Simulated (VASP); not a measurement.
# NaHF2 (C2) in VASP: a series of runs, part 2 of 2

VASP 6.6.1.

## (3) Single point, PBEsol+D3(BJ)

This run uses another cell than the first one, of 11.61 Å³/atom.

File INCAR:

```
PREC = Accurate
ENCUT = 600
EDIFF = 1E-6
ISMEAR = 0
SIGMA = 0.01
LREAL = F
LASPH = T
NELM = 120
ALGO = Normal
ISIF = 2
LWAVE = F
LCHARG = F
GGA = PS
IVDW = 12
NBANDS = 19
GGA_COMPAT = F
```

File KPOINTS:

```
Automatic mesh
0
Gamma
  5 5 5
```

File POSCAR:

```
NaHF2
1.0
    2.5340900000     -2.8616740000      0.0000000000
    2.5340900000      2.8616740000      0.0000000000
   -0.5164930000      0.0000000000      3.2028420000
Na H F
1 1 2
Direct
    0.2627520000      0.7372480000      0.5000000000
    0.9016830000      0.0983170000      0.0000000000
    0.1231410000      0.2834740000      0.8906200000
    0.7165260000      0.8768590000      0.1093800000
```

Potentials or basis: VASP PAW PBE potentials, release 64 (Na_pv, H, F).

Launch:

```sh
> cat potpaw_PBE.64/Na_pv/POTCAR potpaw_PBE.64/H/POTCAR potpaw_PBE.64/F/POTCAR > POTCAR
> mpirun -np 1 vasp_std > vasp.out
```

OUTCAR:

```text
PREC = Accurate
   ENCUT = 600
   EDIFF = 1E-6
   ISMEAR = 0
   LREAL = F
   LASPH = T
   NELM = 120
   ISIF = 2
   GGA = PS
   IVDW = 12
 IVDW          = 12

 ion  position               nearest neighbor table
   1  0.263  0.737  0.500-   3 2.30   4 2.30
   2  0.902  0.098  0.000-   3 1.15   4 1.15
   3  0.123  0.283  0.891-   2 1.15   1 2.30
   4  0.717  0.877  0.109-   2 1.15   1 2.30

  LATTYP: Found a base centered monoclinic cell.
 ALAT       =     5.0681800000
 B/A-ratio  =     1.1292708625
 C/A-ratio  =     0.6401153406
 COS(beta)  =    -0.1592040728

  Lattice vectors:

 A1 = (   2.5340900000,  -2.8616740000,   0.0000000000)
 A2 = (   2.5340900000,   2.8616740000,   0.0000000000)
 A3 = (  -0.5164930000,   0.0000000000,   3.2028420000)

Analysis of symmetry for initial positions (statically):
=====================================================================
 Subroutine PRICEL returns:
 Original cell was already a primitive cell.

 Routine SETGRP: Setting up the symmetry group for a
 base centered monoclinic supercell.

 Subroutine GETGRP returns: Found  2 space group operations
 (whereof  2 operations were pure point group operations)
 out of a pool of  4 trial point group operations.

The static configuration has the point symmetry C_2 .

Analysis of symmetry for dynamics (positions and initial velocities):
=====================================================================
 Subroutine PRICEL returns:
 Original cell was already a primitive cell.

 Routine SETGRP: Setting up the symmetry group for a
 base centered monoclinic supercell.

 Subroutine GETGRP returns: Found  2 space group operations
 (whereof  2 operations were pure point group operations)
 out of a pool of  4 trial point group operations.

The dynamic configuration has the point symmetry C_2 .

 Subroutine INISYM returns: Found  2 space group operations
 (whereof  2 operations are pure point group operations),
 and found     1 'primitive' translations

----------------------------------------------------------------------------------------

                                     Primitive cell

  volume of cell :      46.4524

  direct lattice vectors                    reciprocal lattice vectors
     2.534090000 -2.861674000  0.000000000     0.197309488 -0.174722907  0.031818294
     2.534090000  2.861674000  0.000000000     0.197309488  0.174722907  0.031818294
    -0.516493000  0.000000000  3.202842000     0.000000000  0.000000000  0.312222707

  length of vectors
     3.822406338  3.822406338  3.244219767     0.265464747  0.265464747  0.312222707

  position of ions in fractional coordinates (direct lattice)
     0.262752000  0.737248000  0.500000000
     0.901683000  0.098317000  0.000000000
     0.123141000  0.283474000  0.890620000
     0.716526000  0.876859000  0.109380000

  ion indices of the primitive-cell ions
   primitive index   ion index
                 1           1
                 2           2
                 3           3
                 4           4

----------------------------------------------------------------------------------------

 KPOINTS: Automatic mesh

Automatic generation of k-mesh.
 Grid dimensions read from file:
 generate k-points for:    5    5    5

 Generating k-lattice:

  Cartesian coordinates                     Fractional coordinates (reciprocal lattice)
     0.039461898 -0.034944581  0.006363659     0.200000000 -0.000000000  0.000000000
     0.039461898  0.034944581  0.006363659    -0.000000000  0.200000000  0.000000000
     0.000000000  0.000000000  0.062444541     0.000000000  0.000000000  0.200000000

  Length of vectors
     0.053092949  0.053092949  0.062444541

  Shift w.r.t. Gamma in fractional coordinates (k-lattice)
     0.000000000  0.000000000  0.000000000

 Subroutine IBZKPT returns following result:
 ===========================================

 Found     39 irreducible k-points:

 Following reciprocal coordinates:
            Coordinates               Weight
  0.000000  0.000000  0.000000      1.000000
  0.200000  0.000000 -0.000000      4.000000
  0.400000 -0.000000  0.000000      4.000000
  0.200000  0.200000 -0.000000      2.000000
  0.400000  0.200000  0.000000      4.000000
 -0.400000  0.200000 -0.000000      4.000000
[... 16 lines left out ...]
 -0.200000 -0.400000  0.200000      4.000000
 -0.200000 -0.200000  0.200000      2.000000
 [... further k-points ...]
   k-points           NKPTS =     39   k-points in BZ     NKDIM =     39   number of bands    NBANDS=     19
   number of dos      NEDOS =    301   number of ions     NIONS =      4
   total plane-waves  NPLWV =  28672
   dimension x,y,z NGX =    32 NGY =   32 NGZ =   28
   dimension x,y,z NGXF=    64 NGYF=   64 NGZF=   56
   ions per type =               1   1   2
   NGX,Y,Z   is equivalent  to a cutoff of  13.92, 13.92, 14.35 a.u.
   NGXF,Y,Z  is equivalent  to a cutoff of  27.84, 27.84, 28.70 a.u.
 SYSTEM =  unknown system
   PREC   = accura    normal or accurate (medium, high low for compatibility)
   ISTART =      0    job   : 0-new  1-cont  2-samecut
   ICHARG =      2    charge: 1-file 2-atom 10-const
   ISPIN  =      1    spin polarized calculation?
   LNONCOLLINEAR =      F non collinear calculations
   LSORBIT =      F    spin-orbit coupling
   LASPH  =      T    aspherical Exc in radial PAW
   ENCUT  =  600.0 eV  44.10 Ry    6.64 a.u.   7.63  7.63  6.48*2*pi/ulx,y,z
   NELM   =    120;   NELMIN=  2; NELMDL= -5     # of ELM steps
   EDIFF  = 0.1E-05   stopping-criterion for ELM
   LREAL  =      F    real-space projection
   EDIFFG = 0.1E-04   stopping-criterion for IOM
   NSW    =      0    number of steps for IOM
   IBRION =     -1    ionic relax: 0-MD 1-quasi-New 2-CG
   NFREE  =      0    steps in history (QN), initial steepest desc. (CG)
   ISIF   =      2    stress and relaxation
   ISYM   =      2    0-nonsym 1-usesym 2-fastsym
   POTIM  = 0.5000    time-step for ionic-motion
   TEBEG  =    0.0;   TEEND  =   0.0 temperature during run
   PSTRESS=    0.0 pullay stress
   NELECT =      22.0000    total number of electrons
   NUPDOWN=      -1.0000    fix difference up-down
   EMIN   =  10.00;   EMAX   =-10.00  energy-range for DOS
   EFERMI =   0.00;   METHOD = LEGACY
   ISMEAR =     0;   SIGMA  =   0.01  broadening in eV -4-tet -1-fermi 0-gaus
   EFERMI_NEDOS =   21; number of points for ismear=-14 and -15
   IALGO  =     38    algorithm
   IMIX   =      4    mixing-type and parameters
     AMIX     =   0.40;   BMIX     =  1.00
     AMIX_MAG =   1.60;   BMIX_MAG =  1.00
  volume/ion in A,a.u.               =      11.61        78.37
  Fermi-wavevector in a.u.,A,eV,Ry     =   1.276086  2.411452 22.155653  1.628395
  Thomas-Fermi vector in A             =   2.408762
   LORBIT       =      0    0 simple, 1 ext, 2 COOP (PROOUT), +10 PAW based schemes
   GGA     = PS    functional components
   LHFCALC =     F    Hartree Fock is set to
   AEXX    =    0.0000 exact exchange contribution
   IVDW    =    12    specifies the selected vdW correction
   LEPSILON=     F    determine dielectric tensor
   LRPA    =     F    only Hartree local field effects (RPA)
 non-spin polarized calculation
 Gauss-broadening in eV      SIGMA  =   0.01
  energy-cutoff  :      600.00
  volume of cell :       46.45
 maximum number of plane-waves:      1565
   NGX = 15   NGY = 15   NGZ = 13

 number of electron      22.0000010 magnetization

 Free energy of the ion-electron system (eV)
  ---------------------------------------------------
  ext. energy  EPLUGINS =         0.00000000
  ---------------------------------------------------
  free energy    TOTEN  =       -17.43811264 eV

  energy without entropy =      -17.43811264  energy(sigma->0) =      -17.43811264

 E-fermi :  -3.3764     XC(G=0):  -8.3988

 val. band max:       -3.4281124489   @ k =   0.4000   0.4000   0.0000
 cond. band min:       3.0071147537   @ k =   0.0000   0.0000   0.0000
 fundamental gap:      6.4352272027
 Fermi energy:        -3.3764132833

 k-point     1 :       0.0000    0.0000    0.0000
  band No.  band energies     occupation
      1     -24.0830      2.00000
      2     -22.8610      2.00000
      3     -22.5495      2.00000
      4     -22.5134      2.00000
      5     -22.2937      2.00000
      6      -8.1883      2.00000
[... 505 lines left out ...]
      6      -8.0080      2.00000
[... 11 lines left out ...]
     18      15.7024      0.00000
     19      17.5436      0.00000

 [... further k-points ...]

------------------------ aborting loop because EDIFF is reached ----------------------------------------

 Edisp (eV)   -0.28534

 E8    (eV) :    -0.1704

  FORCE on cell =-STRESS in cart. coord.  units (eV):
  Direction    XX          YY          ZZ          XY          YZ          ZX
  --------------------------------------------------------------------------------------
  -------------------------------------------------------------------------------------
  Total      -0.85449    -0.50546    -0.77445     0.00000     0.00000    -0.02167
  in kB     -29.47207   -17.43384   -26.71146     0.00000     0.00000    -0.74743
  external pressure =      -24.54 kB  Pullay stress =        0.00 kB

 VOLUME and BASIS-vectors are now :
 -----------------------------------------------------------------------------
  energy-cutoff  :      600.00
  volume of cell :       46.45
      direct lattice vectors                 reciprocal lattice vectors
     2.534090000 -2.861674000  0.000000000     0.197309488 -0.174722907  0.031818294
     2.534090000  2.861674000  0.000000000     0.197309488  0.174722907  0.031818294
    -0.516493000  0.000000000  3.202842000     0.000000000  0.000000000  0.312222707

 POSITION                                       TOTAL-FORCE (eV/Angst)
 -----------------------------------------------------------------------------------
      2.27584      1.35785      1.60142         0.000000     -0.034156      0.000000
      2.53409     -2.29897      0.00000        -0.000000     -0.019899      0.000000
      0.57040      0.45882      2.85252         0.039713      0.027027      0.045195
      3.98129      0.45882      0.35033        -0.039713      0.027027     -0.045195
 -----------------------------------------------------------------------------------
    total drift:                                0.000000     -0.000761     -0.000000

  FREE ENERGIE OF THE ION-ELECTRON SYSTEM (eV)
  ---------------------------------------------------
  free  energy   TOTEN  =       -17.7234566493 eV

  energy  without entropy=      -17.7234566493  energy(sigma->0) =      -17.72345665
```

OSZICAR:

```text
N       E                     dE             d eps       ncg     rms          rms(c)
DAV:   1     0.209738798300E+03    0.20974E+03   -0.13308E+04  1485   0.143E+03
DAV:   2    -0.256351749727E+01   -0.21230E+03   -0.20112E+03  1571   0.392E+02
DAV:   3    -0.182729752878E+02   -0.15709E+02   -0.15635E+02  1740   0.104E+02
DAV:   4    -0.184869415464E+02   -0.21397E+00   -0.21385E+00  1745   0.127E+01
DAV:   5    -0.184896168581E+02   -0.26753E-02   -0.26753E-02  1670   0.141E+00    0.620E+00
DAV:   6    -0.174405206824E+02    0.10491E+01   -0.28842E+00  1662   0.138E+01    0.221E+00
DAV:   7    -0.174279758393E+02    0.12545E-01   -0.51065E-02  1577   0.220E+00    0.134E+00
DAV:   8    -0.174361267817E+02   -0.81509E-02   -0.29795E-02  1703   0.277E+00    0.177E-01
DAV:   9    -0.174373667393E+02   -0.12400E-02   -0.43423E-03  1738   0.543E-01    0.861E-02
DAV:  10    -0.174380944501E+02   -0.72771E-03   -0.62685E-04  1554   0.264E-01    0.189E-02
DAV:  11    -0.174381002840E+02   -0.58339E-05   -0.35430E-05  1841   0.915E-02    0.860E-03
DAV:  12    -0.174381121930E+02   -0.11909E-04   -0.12909E-05  1569   0.326E-02    0.405E-03
DAV:  13    -0.174381126361E+02   -0.44312E-06   -0.78708E-07  1399   0.111E-02
   1 F= -.17723457E+02 E0= -.17723457E+02  d E =-.222693E-15
```

It took 15 s on 1 thread of AMD EPYC 9R45 (Zen 5), shared host; peak memory 0.17 GiB.

Results:

| Property | Result |
| --- | --- |
| Free energy | -17.7235 eV |
| Pressure | -2.5 GPa |
| Largest force | 0.066 eV/Å |
| Band gap on the k mesh | 6.44 eV (least direct gap 6.88 eV) |
| Dispersion energy per atom | -0.071 eV |

Forces on the atoms (eV/Å):
```
Na   0.000 -0.034  0.000
H    0.000 -0.020  0.000
F    0.040  0.027  0.045
F   -0.040  0.027 -0.045
```

Levels at points of the mesh, in eV from the valence-band top:
```
           k point  band 7  band 8  band 9  band 10  band 11  band 12  band 13  band 14  band 15  band 16
(0.00, 0.00, 0.00)   -0.95   -0.68   -0.63    -0.47    -0.44     6.44    13.06    15.37    16.26    16.65
```

Caveat: three body term missing; the PAW data sets were made with another functional, which shifts forces and pressure a little.
